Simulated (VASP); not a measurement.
# Rh (I4/mmm) in VASP: single point with r2SCAN

Aim: the single point of Rh with r2SCAN.

Program: VASP 6.6.1. These are calculated values, not measurements. Logs are shortened: lines on timing, memory, paths and dates and some standing lists are left out, and cuts for length are marked.

### 1 The cell of the first run

The structure is tetragonal, space group I4/mmm (No. 139). The conventional cell has a = 2.824 Å, b = 2.824 Å, c = 3.613 Å, α = 90.00°, β = 90.00°, γ = 90.00°. Within 3.7 Å of Rh (site symmetry 4/mmm) lie 14 Rh at 2.69 to 3.61 Å.

### 2 Single point, r2SCAN (strain +0.050 along x and y, -0.050 along z)

Contents of POSCAR:

```
Rh
1.0
    0.0000000000      1.9966275000      1.8064725000
    1.9966275000      0.0000000000      1.8064725000
    1.9966275000      1.9966275000      0.0000000000
Rh
1
Direct
    0.0000000000      0.0000000000      0.0000000000
```

Contents of INCAR.step1:

```
ALGO     = Normal         # electronic algorithm
EDIFF    = 1E-5           # SCF threshold, eV
ENCUT    = 680            # plane-wave cutoff, eV
GGA      = PE             # functional
GGA_COMPAT= False        
ISMEAR   = 0              # smearing method
LASPH    = True           # aspherical terms in the spheres
LCHARG   = False          # write CHGCAR
LREAL    = False          # projectors in reciprocal space
LWAVE    = True           # write WAVECAR
NBANDS   = 14             # bands
NELM     = 120            # most SCF steps
PREC     = Accurate       # precision mode
SIGMA    = 0.15           # smearing width, eV
```

Contents of INCAR.step2:

```
ALGO     = Normal         # electronic algorithm
EDIFF    = 1E-6           # SCF threshold, eV
ENCUT    = 680            # plane-wave cutoff, eV
GGA_COMPAT= False        
ISIF     = 2              # what is computed and relaxed
ISMEAR   = 0              # smearing method
ISTART   = 1            
LASPH    = True           # aspherical terms in the spheres
LCHARG   = False          # write CHGCAR
LMIXTAU  = True         
LREAL    = False          # projectors in reciprocal space
LWAVE    = False          # write WAVECAR
METAGGA  = R2SCAN         # meta-GGA
NBANDS   = 14             # bands
NELM     = 120            # most SCF steps
PREC     = Accurate       # precision mode
SIGMA    = 0.15           # smearing width, eV
```

Contents of KPOINTS:

```
k-points
0
Gamma
  22 22 22
```

Potentials or basis: VASP PAW PBE potentials, release 64 (Rh_sv_GW).

Command:

```sh
> cat potpaw_PBE.64/Rh_sv_GW/POTCAR > POTCAR
> cp INCAR.step1 INCAR
> mpirun -np 1 vasp_std > vasp.out
> cp INCAR.step2 INCAR
> mpirun -np 1 vasp_std > vasp.out
```

OUTCAR:

```text
EDIFF = 1E-6
   ENCUT = 680
   ISIF = 2
   ISMEAR = 0
   ISTART = 1
   LASPH = True
   LREAL = False
   METAGGA = R2SCAN
   NELM = 120
   PREC = Accurate

 ion  position               nearest neighbor table
   1  0.000  0.000  0.000-

  LATTYP: Found a body centered tetragonal cell.
 ALAT       =     2.8236576895
 C/A-ratio  =     1.2795265564

  Lattice vectors:

 A1 = (   0.0000000000,  -1.9966275000,  -1.8064725000)
 A2 = (   0.0000000000,   1.9966275000,  -1.8064725000)
 A3 = (   1.9966275000,   0.0000000000,   1.8064725000)

Analysis of symmetry for initial positions (statically):
=====================================================================
 Subroutine PRICEL returns:
 Original cell was already a primitive cell.

 Routine SETGRP: Setting up the symmetry group for a
 body centered tetragonal supercell.

 Subroutine GETGRP returns: Found 16 space group operations
 (whereof 16 operations were pure point group operations)
 out of a pool of 16 trial point group operations.

The static configuration has the point symmetry D_4h.

Analysis of symmetry for dynamics (positions and initial velocities):
=====================================================================
 Subroutine PRICEL returns:
 Original cell was already a primitive cell.

 Routine SETGRP: Setting up the symmetry group for a
 body centered tetragonal supercell.

 Subroutine GETGRP returns: Found 16 space group operations
 (whereof 16 operations were pure point group operations)
 out of a pool of 16 trial point group operations.

The dynamic configuration has the point symmetry D_4h.

 Subroutine INISYM returns: Found 16 space group operations
 (whereof 16 operations are pure point group operations),
 and found     1 'primitive' translations

----------------------------------------------------------------------------------------

                                     Primitive cell

  volume of cell :      14.4031

  direct lattice vectors                    reciprocal lattice vectors
     0.000000000  1.996627500  1.806472500    -0.250422275  0.250422275  0.276782514
     1.996627500  0.000000000  1.806472500     0.250422275 -0.250422275  0.276782514
     1.996627500  1.996627500  0.000000000     0.250422275  0.250422275 -0.276782514

  length of vectors
     2.692557198  2.692557198  2.823657690     0.449478800  0.449478800  0.449478800

  position of ions in fractional coordinates (direct lattice)
     0.000000000  0.000000000  0.000000000

  ion indices of the primitive-cell ions
   primitive index   ion index
[... 83 lines left out ...]
   PSTRESS=    0.0 pullay stress
   NELECT =      17.0000    total number of electrons
   NUPDOWN=      -1.0000    fix difference up-down
   EMIN   =  10.00;   EMAX   =-10.00  energy-range for DOS
   EFERMI =   0.00;   METHOD = LEGACY
   ISMEAR =     0;   SIGMA  =   0.15  broadening in eV -4-tet -1-fermi 0-gaus
   EFERMI_NEDOS =   21; number of points for ismear=-14 and -15
   IALGO  =     38    algorithm
   IMIX   =      4    mixing-type and parameters
     AMIX     =   0.40;   BMIX     =  1.00
     AMIX_MAG =   1.60;   BMIX_MAG =  1.00
  volume/ion in A,a.u.               =      14.40        97.20
  Fermi-wavevector in a.u.,A,eV,Ry     =   1.730106  3.269426 40.725856  2.993266
  Thomas-Fermi vector in A             =   2.804725
   LORBIT       =      0    0 simple, 1 ext, 2 COOP (PROOUT), +10 PAW based schemes
   METAGGA = R2SCAN    functional components
   LHFCALC =     F    Hartree Fock is set to
   AEXX    =    0.0000 exact exchange contribution
   IVDW    =     0    specifies the selected vdW correction
   LEPSILON=     F    determine dielectric tensor
   LRPA    =     F    only Hartree local field effects (RPA)
 non-spin polarized calculation
 Gauss-broadening in eV      SIGMA  =   0.15
  energy-cutoff  :      680.00
  volume of cell :       14.40
 maximum number of plane-waves:       592
   NGX = 11   NGY = 11   NGZ = 13

 number of electron      16.9999997 magnetization

 Free energy of the ion-electron system (eV)
  ---------------------------------------------------
  ext. energy  EPLUGINS =         0.00000000
  ---------------------------------------------------
  free energy    TOTEN  =       -23.20774194 eV

  energy without entropy =      -23.19115389  energy(sigma->0) =      -23.19944791

 E-fermi :   9.8782     XC(G=0): -14.9198

 val. band max:        9.8780119878   @ k =   0.3182  -0.0000   0.2273
 cond. band min:       9.8785198657   @ k =  -0.1818   0.0455   0.1364
 fundamental gap:      0.0005078779
 Fermi energy:         9.8781588990

 k-point     1 :       0.0000    0.0000    0.0000
  band No.  band energies     occupation
      1     -71.1019      2.00000
      2     -37.8081      2.00000
      3     -37.8081      2.00000
      4     -37.7527      2.00000
      5       2.1078      2.00000
      6       6.7074      2.00000
      7       6.7074      2.00000
      8       7.6547      2.00000
      9       8.2800      2.00000
     10       9.4076      1.99999
     11      26.5987      0.00000
     12      30.8440      0.00000
     13      30.8440      0.00000
     14      33.9846      0.00000
[... 377 lines left out ...]
      1     -71.0000      2.00000
      2     -38.4462      2.00000
      3     -37.9484      2.00000
      4     -37.8308      2.00000
      5       4.0532      2.00000
      6       6.4117      2.00000
      7       7.3780      2.00000
      8       9.6083      1.98905
      9      10.6216      0.00000
     10      11.3525      0.00000
     11      18.8328      0.00000
     12      26.0166      0.00000
     13      30.7679      0.00000
     14      32.3039      0.00000

 [... further k-points ...]

------------------------ aborting loop because EDIFF is reached ----------------------------------------

  FORCE on cell =-STRESS in cart. coord.  units (eV):
  Direction    XX          YY          ZZ          XY          YZ          ZX
  --------------------------------------------------------------------------------------
  -------------------------------------------------------------------------------------
  Total       -1.5189240     -1.5189240      0.1486248      0.0000000      0.0000000      0.0000000
  in kB     -168.9628298   -168.9628298     16.5327989      0.0000000      0.0000000      0.0000000
  external PRESSURE =    -107.1309536 kB  Pullay stress =       0.0000000 kB

 VOLUME and BASIS-vectors are now :
 -----------------------------------------------------------------------------
  energy-cutoff  :      680.00
  volume of cell :       14.40
      direct lattice vectors                 reciprocal lattice vectors
     0.000000000  1.996627500  1.806472500    -0.250422275  0.250422275  0.276782514
     1.996627500  0.000000000  1.806472500     0.250422275 -0.250422275  0.276782514
     1.996627500  1.996627500  0.000000000     0.250422275  0.250422275 -0.276782514

 POSITION                                       TOTAL-FORCE (eV/Angst)
 -----------------------------------------------------------------------------------
      0.00000      0.00000      0.00000         0.000000      0.000000      0.000000
 -----------------------------------------------------------------------------------
    total drift:                                0.000000     -0.000000     -0.000000

  FREE ENERGIE OF THE ION-ELECTRON SYSTEM (eV)
  ---------------------------------------------------
  free  energy   TOTEN  =       -23.2077419395 eV

  energy  without entropy=      -23.1911538868  energy(sigma->0) =      -23.19944791
```

OUTCAR.step1:

```text
EDIFF = 1E-5
   ENCUT = 680
   GGA = PE
   ISMEAR = 0
   LASPH = True
   LREAL = False
[... 623 lines left out ...]

 POSITION                                       TOTAL-FORCE (eV/Angst)
 -----------------------------------------------------------------------------------
      0.00000      0.00000      0.00000         0.000000     -0.000000      0.000000
 -----------------------------------------------------------------------------------
    total drift:                               -0.000000      0.000000     -0.000000

  FREE ENERGIE OF THE ION-ELECTRON SYSTEM (eV)
  ---------------------------------------------------
  free  energy   TOTEN  =        -6.3525390569 eV

  energy  without entropy=       -6.3353659187  energy(sigma->0) =       -6.34395249
```

Run time: 8.8 min. Hardware: 1 thread of Intel Xeon Platinum 8488C (Sapphire Rapids), shared host; peak memory 0.43 GiB.

Results:

```
Free energy            : -23.2077 eV
Pressure               : -10.7 GPa
Band gap on the k mesh : zero (an odd number of electrons rules out a gap without spin polarisation)
```

Caveat: the cell differs from its parent crystal (strain +0.050 along x and y, -0.050 along z); the stress differs along the axes, from -17 to 2 GPa; the PAW data sets were made with another functional, which shifts forces and pressure a little.
